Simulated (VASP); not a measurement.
# Ti2WO4 (Pm) in VASP: single point with PBE

Aim: the single point of Ti2WO4 with PBE.

Everything below comes from runs of VASP 6.6.1. Logs are shortened: lines on timing, memory, paths and dates and some standing lists are left out, and cuts for length are marked.

## Step 1: The cell of the first run

The structure is monoclinic, space group Pm (No. 6). The conventional cell has a = 5.079 Å, b = 2.768 Å, c = 5.883 Å, α = 90.00°, β = 92.28°, γ = 90.00°. Ti (site symmetry m) has 6 O at 2.00 to 2.13 Å within 2.6 Å. Within 2.6 Å of Ti (site symmetry m) lie 6 O at 1.99 to 2.16 Å. Within 2.5 Å of W (site symmetry m) lie 3 O at 1.91 to 2.01 Å. O (site symmetry m) has 1 W at 2.01 Å and 4 Ti at 2.13 to 2.16 Å and 6 O at 2.52 to 2.77 Å within 2.8 Å. Within 2.8 Å of O (site symmetry m) lie 4 Ti at 2.05 to 2.08 Å and 6 O at 2.64 to 2.77 Å. Within 2.5 Å of O (site symmetry m) lie 1 W at 1.92 Å and 2 Ti at 2.00 Å. O (site symmetry m) has 1 W at 1.91 Å and 2 Ti at 1.99 Å and 5 O at 2.52 to 2.84 Å within 2.9 Å.

## Step 2: Single point, PBE

INCAR reads:

```
PREC = Accurate ; ENCUT = 520
EDIFF = 1E-7 ; ISMEAR = 0
SIGMA = 0.1 ; LREAL = F
LASPH = T ; NELM = 100
ALGO = Normal ; ISIF = 2
LWAVE = F ; LCHARG = F
GGA = PE ; NBANDS = 40
```

KPOINTS reads:

```
Automatic mesh
0
Gamma
  6 12 6
```

POSCAR reads:

```
Ti2WO4
1.0
    5.0793893130      0.0000000000      0.0001070357
    0.0000000000      2.7677712406      0.0000000000
   -0.2340075987      0.0000000000      5.8782869432
Ti W O
2 1 4
Direct
    0.5661541905      0.0000000000      0.1344503453
    0.0468477458      0.0000000000      0.4008685632
    0.0321409680      0.5000000000      0.9027106370
    0.2565404563      0.5000000000      0.1924454283
    0.7514453264      0.5000000000      0.3500016994
    0.6538083047      0.5000000000      0.9047416003
    0.1930630082      0.5000000000      0.6147817265
```

Potentials or basis: VASP PAW PBE potentials, release 64 (Ti_sv, W_sv, O).

Launch:

```sh
cat potpaw_PBE.64/Ti_sv/POTCAR potpaw_PBE.64/W_sv/POTCAR potpaw_PBE.64/O/POTCAR > POTCAR
mpirun -np 1 vasp_std > vasp.out
```

OUTCAR:

```text
PREC = Accurate
   ENCUT = 520
   EDIFF = 1E-7
   ISMEAR = 0
   LREAL = F
   LASPH = T
   NELM = 100
   ISIF = 2
   GGA = PE

 ion  position               nearest neighbor table
   1  0.566  0.000  0.134-   6 2.00   6 2.00   5 2.08   5 2.08   4 2.13   4 2.13   2 2.85   3 3.10
                             3 3.10
   2  0.047  0.000  0.401-   7 1.99   7 1.99   5 2.05   5 2.05   4 2.16   4 2.16   1 2.85
   3  0.032  0.500  0.903-   7 1.91   6 1.92   4 2.01   1 3.10   1 3.10
   4  0.257  0.500  0.192-   3 2.01   1 2.13   1 2.13   2 2.16   2 2.16
   5  0.751  0.500  0.350-   2 2.05   2 2.05   1 2.08   1 2.08
   6  0.654  0.500  0.905-   3 1.92   1 2.00   1 2.00
   7  0.193  0.500  0.615-   3 1.91   2 1.99   2 1.99

  LATTYP: Found a simple monoclinic cell.
 ALAT       =     5.0793893141
 B/A-ratio  =     0.5449023631
 C/A-ratio  =     1.1581988537
 COS(beta)  =    -0.0397562466

  Lattice vectors:

 A1 = (   5.0793893130,   0.0000000000,   0.0001070357)
 A2 = (   0.0000000000,   2.7677712406,   0.0000000000)
 A3 = (  -0.2340075987,   0.0000000000,   5.8782869432)

Analysis of symmetry for initial positions (statically):
=====================================================================
 Subroutine PRICEL returns:
 Original cell was already a primitive cell.

 Routine SETGRP: Setting up the symmetry group for a
 simple monoclinic supercell.

 Subroutine GETGRP returns: Found  2 space group operations
 (whereof  2 operations were pure point group operations)
 out of a pool of  4 trial point group operations.

The static configuration has the point symmetry C_1h.

Analysis of symmetry for dynamics (positions and initial velocities):
=====================================================================
 Subroutine PRICEL returns:
 Original cell was already a primitive cell.

 Routine SETGRP: Setting up the symmetry group for a
 simple monoclinic supercell.

 Subroutine GETGRP returns: Found  2 space group operations
 (whereof  2 operations were pure point group operations)
 out of a pool of  4 trial point group operations.

The dynamic configuration has the point symmetry C_1h.

 Subroutine INISYM returns: Found  2 space group operations
 (whereof  2 operations are pure point group operations),
 and found     1 'primitive' translations

----------------------------------------------------------------------------------------

                                     Primitive cell

  volume of cell :      82.6405

  direct lattice vectors                    reciprocal lattice vectors
     5.079389313  0.000000000  0.000107036     0.196873896  0.000000000  0.007837315
     0.000000000  2.767771241  0.000000000     0.000000000  0.361301536  0.000000000
    -0.234007599  0.000000000  5.878286943    -0.000003585  0.000000000  0.170117446

  length of vectors
     5.079389314  2.767771241  5.882942881     0.197029831  0.361301536  0.170117446

  position of ions in fractional coordinates (direct lattice)
     0.566154191  0.000000000  0.134450345
     0.046847746  0.000000000  0.400868563
     0.032140968  0.500000000  0.902710637
     0.256540456  0.500000000  0.192445428
     0.751445326  0.500000000  0.350001699
     0.653808305  0.500000000  0.904741600
     0.193063008  0.500000000  0.614781726

  ion indices of the primitive-cell ions
   primitive index   ion index
                 1           1
                 2           2
                 3           3
                 4           4
                 5           5
                 6           6
                 7           7

----------------------------------------------------------------------------------------

 KPOINTS: Automatic mesh

Automatic generation of k-mesh.
 Grid dimensions read from file:
 generate k-points for:    6   12    6

 Generating k-lattice:

  Cartesian coordinates                     Fractional coordinates (reciprocal lattice)
     0.032812316  0.000000000  0.001306219     0.166666667  0.000000000  0.000000000
     0.000000000  0.030108461  0.000000000     0.000000000  0.083333333  0.000000000
    -0.000000597  0.000000000  0.028352908     0.000000000  0.000000000  0.166666667

  Length of vectors
     0.032838305  0.030108461  0.028352908

  Shift w.r.t. Gamma in fractional coordinates (k-lattice)
     0.000000000  0.000000000  0.000000000

 Subroutine IBZKPT returns following result:
 ===========================================

 Found    140 irreducible k-points:

 Following reciprocal coordinates:
            Coordinates               Weight
  0.000000  0.000000  0.000000      1.000000
  0.166667  0.000000  0.000000      2.000000
  0.333333  0.000000 -0.000000      2.000000
  0.500000  0.000000  0.000000      1.000000
  0.000000  0.083333  0.000000      2.000000
  0.166667  0.083333  0.000000      4.000000
[... 16 lines left out ...]
  0.333333  0.416667 -0.000000      4.000000
  0.500000  0.416667  0.000000      2.000000
 [... further k-points ...]
   k-points           NKPTS =    140   k-points in BZ     NKDIM =    140   number of bands    NBANDS=     40
   number of dos      NEDOS =    301   number of ions     NIONS =      7
   total plane-waves  NPLWV =  46080
   dimension x,y,z NGX =    40 NGY =   24 NGZ =   48
   dimension x,y,z NGXF=    80 NGYF=   48 NGZF=   96
   ions per type =               2   1   4
   NGX,Y,Z   is equivalent  to a cutoff of  13.09, 14.42, 13.56 a.u.
   NGXF,Y,Z  is equivalent  to a cutoff of  26.18, 28.83, 27.13 a.u.
 SYSTEM =  unknown system
   PREC   = accura    normal or accurate (medium, high low for compatibility)
   ISTART =      0    job   : 0-new  1-cont  2-samecut
   ICHARG =      2    charge: 1-file 2-atom 10-const
   ISPIN  =      1    spin polarized calculation?
   LNONCOLLINEAR =      F non collinear calculations
   LSORBIT =      F    spin-orbit coupling
   LASPH  =      T    aspherical Exc in radial PAW
   ENCUT  =  520.0 eV  38.22 Ry    6.18 a.u.   9.44  5.15 10.94*2*pi/ulx,y,z
   NELM   =    100;   NELMIN=  2; NELMDL= -5     # of ELM steps
   EDIFF  = 0.1E-06   stopping-criterion for ELM
   LREAL  =      F    real-space projection
   EDIFFG = 0.1E-05   stopping-criterion for IOM
   NSW    =      0    number of steps for IOM
   IBRION =     -1    ionic relax: 0-MD 1-quasi-New 2-CG
   NFREE  =      0    steps in history (QN), initial steepest desc. (CG)
   ISIF   =      2    stress and relaxation
   ISYM   =      2    0-nonsym 1-usesym 2-fastsym
   POTIM  = 0.5000    time-step for ionic-motion
   TEBEG  =    0.0;   TEEND  =   0.0 temperature during run
   PSTRESS=    0.0 pullay stress
   NELECT =      62.0000    total number of electrons
   NUPDOWN=      -1.0000    fix difference up-down
   EMIN   =  10.00;   EMAX   =-10.00  energy-range for DOS
   EFERMI =   0.00;   METHOD = LEGACY
   ISMEAR =     0;   SIGMA  =   0.10  broadening in eV -4-tet -1-fermi 0-gaus
   EFERMI_NEDOS =   21; number of points for ismear=-14 and -15
   IALGO  =     38    algorithm
   IMIX   =      4    mixing-type and parameters
     AMIX     =   0.40;   BMIX     =  1.00
     AMIX_MAG =   1.60;   BMIX_MAG =  1.00
  volume/ion in A,a.u.               =      11.81        79.67
  Fermi-wavevector in a.u.,A,eV,Ry     =   1.487560  2.811081 30.107438  2.212834
  Thomas-Fermi vector in A             =   2.600705
   LORBIT       =      0    0 simple, 1 ext, 2 COOP (PROOUT), +10 PAW based schemes
   GGA     = PE    functional components
   LHFCALC =     F    Hartree Fock is set to
   AEXX    =    0.0000 exact exchange contribution
   IVDW    =     0    specifies the selected vdW correction
   LEPSILON=     F    determine dielectric tensor
   LRPA    =     F    only Hartree local field effects (RPA)
 non-spin polarized calculation
 Gauss-broadening in eV      SIGMA  =   0.10
  energy-cutoff  :      520.00
  volume of cell :       82.64
 maximum number of plane-waves:      2254
 NGX is ok and might be reduce to    40

 number of electron      61.9999998 magnetization

 Free energy of the ion-electron system (eV)
  ---------------------------------------------------
  ext. energy  EPLUGINS =         0.00000000
  ---------------------------------------------------
  free energy    TOTEN  =       -64.05488243 eV

  energy without entropy =      -64.03834669  energy(sigma->0) =      -64.04661456

 E-fermi :   7.9128     XC(G=0): -11.4710

 val. band max:        7.9120511391   @ k =  -0.1667   0.1667   0.1667
 cond. band min:       7.9136676979   @ k =   0.3333   0.1667   0.5000
 fundamental gap:      0.0016165589
 Fermi energy:         7.9128201855

 k-point     1 :       0.0000    0.0000    0.0000
  band No.  band energies     occupation
      1     -67.4476      2.00000
      2     -50.3973      2.00000
      3     -50.3569      2.00000
      4     -32.0088      2.00000
      5     -31.9424      2.00000
      6     -30.8593      2.00000
[... 32 lines left out ...]
     39      10.1841      0.00000
     40      10.7514      0.00000

 k-point     2 :       0.1667    0.0000    0.0000
  band No.  band energies     occupation
      1     -67.4476      2.00000
      2     -50.3954      2.00000
      3     -50.3589      2.00000
      4     -32.0090      2.00000
      5     -31.9423      2.00000
      6     -30.8593      2.00000
[... 32 lines left out ...]
     39      10.3470      0.00000
     40      10.7453      0.00000

 k-point     3 :       0.3333    0.0000   -0.0000
  band No.  band energies     occupation
      1     -67.4476      2.00000
      2     -50.3905      2.00000
      3     -50.3638      2.00000
      4     -32.0095      2.00000
      5     -31.9423      2.00000
      6     -30.8593      2.00000
[... 32 lines left out ...]
     39      10.3113      0.00000
     40      10.4513      0.00000

 k-point     4 :       0.5000    0.0000    0.0000
  band No.  band energies     occupation
      1     -67.4475      2.00000
      2     -50.3872      2.00000
      3     -50.3670      2.00000
      4     -32.0098      2.00000
      5     -31.9423      2.00000
      6     -30.8592      2.00000
[... 32 lines left out ...]
     39      10.2369      0.00000
     40      10.2586      0.00000
[... 772 lines left out ...]
     39      10.4782      0.00000
     40      10.9339      0.00000

 k-point    23 :       0.3333    0.4167   -0.0000
  band No.  band energies     occupation
      1     -67.4021      2.00000
      2     -50.3137      2.00000
      3     -50.2888      2.00000
      4     -31.9287      2.00000
      5     -31.8638      2.00000
      6     -31.5715      2.00000
[... 32 lines left out ...]
     39      10.5277      0.00000
     40      11.0090      0.00000

 k-point    24 :       0.5000    0.4167    0.0000
  band No.  band energies     occupation
      1     -67.4021      2.00000
      2     -50.3108      2.00000
      3     -50.2918      2.00000
      4     -31.9289      2.00000
      5     -31.8643      2.00000
      6     -31.5716      2.00000
[... 32 lines left out ...]
     39      10.4124      0.00000
     40      10.9777      0.00000

 [... further k-points ...]
[... 5 lines left out ...]
  --------------------------------------------------------------------------------------
  -------------------------------------------------------------------------------------
  Total        0.6634735      0.3398586      0.6579977      0.0000000      0.0000000     -0.0390165
  in kB       12.8629719      6.5889477     12.7568115      0.0000000      0.0000000     -0.7564249
  external PRESSURE =      10.7362437 kB  Pullay stress =       0.0000000 kB

 VOLUME and BASIS-vectors are now :
 -----------------------------------------------------------------------------
  energy-cutoff  :      520.00
  volume of cell :       82.64
      direct lattice vectors                 reciprocal lattice vectors
     5.079389313  0.000000000  0.000107036     0.196873896  0.000000000  0.007837315
     0.000000000  2.767771241  0.000000000     0.000000000  0.361301536  0.000000000
    -0.234007599  0.000000000  5.878286943    -0.000003585  0.000000000  0.170117446

 POSITION                                       TOTAL-FORCE (eV/Angst)
 -----------------------------------------------------------------------------------
      2.84426      0.00000      0.79040        -0.031209      0.000000      0.027564
      0.14415      0.00000      2.35643         0.004219      0.000000     -0.019954
     -0.04798      1.38389      5.30640         0.045137      0.000000      0.065731
      1.25804      1.38389      1.13128         0.051540      0.000000      0.078352
      3.73498      1.38389      2.05749        -0.015386      0.000000      0.016512
      3.10923      1.38389      5.31840        -0.163867      0.000000     -0.046704
      0.83678      1.38389      3.61388         0.109566      0.000000     -0.121501
 -----------------------------------------------------------------------------------
    total drift:                               -0.000618     -0.000000     -0.000129

  FREE ENERGIE OF THE ION-ELECTRON SYSTEM (eV)
  ---------------------------------------------------
  free  energy   TOTEN  =       -64.0548824330 eV

  energy  without entropy=      -64.0383466925  energy(sigma->0) =      -64.04661456
```

It took 8.6 min on 1 thread of Intel Xeon Platinum 8259CL at 2.50GHz (Skylake/Cascade Lake), shared host; peak memory 0.5 GiB.

Results:

```yaml
Free_energy: -64.0549 eV
Pressure: 1.1 GPa
Largest_force: 0.170 eV/Å
Band_gap_on_the_k_mesh: zero (bands 31 and 32 overlap by 0.17 eV)
```

Forces in eV/Å, atoms in the order of the input:
```
Ti  -0.031  0.000  0.028
Ti   0.004  0.000 -0.020
W    0.045  0.000  0.066
O    0.052  0.000  0.078
O   -0.015  0.000  0.017
O   -0.164  0.000 -0.047
O    0.110  0.000 -0.122
```

Stress tensor (GPa, compression positive):
```
 1.29  0.00 -0.08
 0.00  0.66  0.00
-0.08  0.00  1.28
```

Caveat: spin-orbit coupling is left out, which moves the levels of the heavy elements; semilocal functionals often make such compounds metallic where correlation or magnetic order opens a gap, which also shifts bond lengths.
